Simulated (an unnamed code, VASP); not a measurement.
## Mg5ZnO6 in VASP and in the unnamed code

```
Mg Zn O
1.0
     3.01904   -0.00005   -0.00005
    -1.50956    2.61402   -0.00008
    -0.00027   -0.00062   14.76858
Mg Zn O
5 1 6
Direct
  0.33342 0.66680 0.83231
  0.66655 0.33319 0.16770
  0.33327 0.66656 0.33389
  0.00001 0.99999 0.50000
  0.66675 0.33344 0.66611
  0.00000 0.99999 0.00000
  0.66681 0.33353 0.91339
  0.33317 0.66649 0.08661
  0.99991 0.99987 0.25086
  0.66664 0.33328 0.41694
  0.33337 0.66672 0.58305
  0.00009 0.00013 0.74914
```

Change from the starting cell: cell x1, atoms moved at random (sigma 0.1 Å) and cell strained at random (1.5 %), then relaxed without symmetry.

Alike in both runs: functional PBE; k mesh 6 × 6 × 1; occupations gaussian, width 0.1 eV; no spin polarisation.

The unnamed code relaxed the structure, and its values are those at the end. VASP's run is a single point on that final structure, the one shown.

|  | VASP | unnamed code |
| --- | --- | --- |
| version | VASP 6.6.1 | unnamed code |
| potentials or method | VASP PAW PBE potentials, release 64 (Mg, Zn, O) | scalar-relativistic, plane waves, PAW |
| plane-wave cutoff (eV) | 520 | 420 |
| valence electrons in the cell | 58 | 98 |

VASP gave:

* gap on the k mesh at the Fermi level (eV): 3.28
* least direct gap on the mesh (eV): 3.28
* pressure (GPa): -0.5
* rms of the force components (eV/Å): 0.017

Task: Which values does the unnamed code return?

Result: gap on the k mesh at the Fermi level (eV): 3.30; least direct gap on the mesh (eV): 3.30; pressure (GPa): 0.0; rms of the force components (eV/Å): 0.000.

The functional is the same, so the differences come from potentials, cutoffs and numerics. VASP's potentials hold 58 valence electrons a cell and the unnamed code's 98, so a difference there can come from the potentials and not from the codes.

The k mesh is coarse, so the values compare programs but aren't converged.

How long it took:

|  | VASP | unnamed code |
| --- | --- | --- |
| wall time | not given | 202 s |
| run on | 1 core | 1 thread |
| processor | Intel Xeon 8259CL | Intel Xeon at 2.5 GHz (Skylake/Cascade Lake) |
| launch command | `mpirun -np 1 vasp_std > vasp.out` | `dft run input.yaml --threads 1 --pin off --max-ram 2560MiB --backend cpu --events-out ev --progress --plain --runs-dir out` |

Each time is that of a single run on a shared host, so it is rough. The unnamed code's time covers its whole relaxation, of 9 steps. The unnamed code was a development build.
